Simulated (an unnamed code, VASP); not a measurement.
**ZrNbGe2 in VASP and in the unnamed code**

```xyz
4
Lattice="1.8495 1.0678 6.7154 -1.8495 1.0678 6.7154 0.0000 -2.1356 6.7154" Properties=species:S:1:pos:R:3 pbc="T T T"
Zr    0.0000    0.0000    0.0000
Nb    0.0000    0.0000   10.0731
Ge    0.0000    0.0000    5.3178
Ge    0.0000    0.0000   14.8283
```

Change from the starting cell: species swapped into the RbCeTe2 type (R-3m, No. 166).

Alike in both runs: task relaxation of cell and atoms; functional PBE; k mesh 6 × 6 × 6; occupations gaussian, width 0.1 eV; no spin polarisation.

|  | VASP | unnamed code |
| --- | --- | --- |
| version | VASP 6.6.1 | unnamed code |
| potentials or method | VASP PAW PBE potentials, release 64 (Zr_sv, Nb_sv, Ge_d) | scalar-relativistic, plane waves, PAW |
| plane-wave cutoff (eV) | 600 | 420 |
| valence electrons in the cell | 53 | 53 |

The unnamed code gave:

| Property | Result |
| --- | --- |
| gap on the k mesh at the Fermi level, each at its own relaxed structure (eV) | none |
| relaxed volume (Å³/atom) | 19.29 |
| relaxed length of the cell vector where the two differ most in proportion (Å) | 6.680 |

Task: Which values does VASP return?

Result: gap on the k mesh at the Fermi level, each at its own relaxed structure (eV): none; relaxed volume (Å³/atom): 19.30; relaxed length of the cell vector where the two differ most in proportion (Å): 6.516.

A gap of «none» marks a metal or a gap that the smearing closes.

Time and hardware:

- unnamed code: 59 s of wall time on 1 thread of an Intel Xeon at 2.5 GHz (Skylake/Cascade Lake), started by `dft run input.yaml --threads 1 --pin off --max-ram 2560MiB --backend cpu --events-out ev --progress --plain --runs-dir out`.

Each run was timed once on a shared host, so it is rough. The unnamed code's time covers its whole relaxation, of 6 steps. The unnamed code was a development build.
